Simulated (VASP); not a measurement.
Input of a VASP 6.6.1 run:

Contents of INCAR:

```
SYSTEM = Pt
PREC = Accurate ; ENCUT = 400
EDIFF = 1E-6 ; ISMEAR = -1
SIGMA = 0.05 ; LREAL = .False.
LASPH = .True. ; NELM = 120
ALGO = Normal ; ISIF = 2
LWAVE = .False. ; LCHARG = .False.
LDIPOL = .True. ; IDIPOL = 3
DIPOL = 0.5 0.5 0.462 ; GGA = PE
NBANDS = 11 ; GGA_COMPAT = .False.
NELMDL = -8
```

KPOINTS

```
Automatic mesh
0
Gamma
  15 15 1
  0 0 0
```

POSCAR

```
Pt
1.0
    2.6068078726      0.0000000000      0.0000000000
   -1.3034039363      2.2575618404      0.0000000000
    0.0000000000      0.0000000000     23.8000000000
Pt
1
Direct
    0.0000000000      0.0000000000      0.4621848740
```

Potentials or basis: VASP PAW PBE potentials, release 64 (Pt).

The run is started by

```sh
$ cat potpaw_PBE.64/Pt/POTCAR > POTCAR
$ mpirun -np 1 vasp_std > vasp.out
```

(1) What does it give for the band gap on the k mesh?

## Answers

(1) zero (bands 5 and 6 overlap by 1.61 eV).

Caveat: spin-orbit coupling is left out, which moves the levels of the heavy elements.

Timing: the PBE single point behind this took 51 s of wall time on one MPI rank of Intel Xeon 8481C. The host was shared with other jobs.
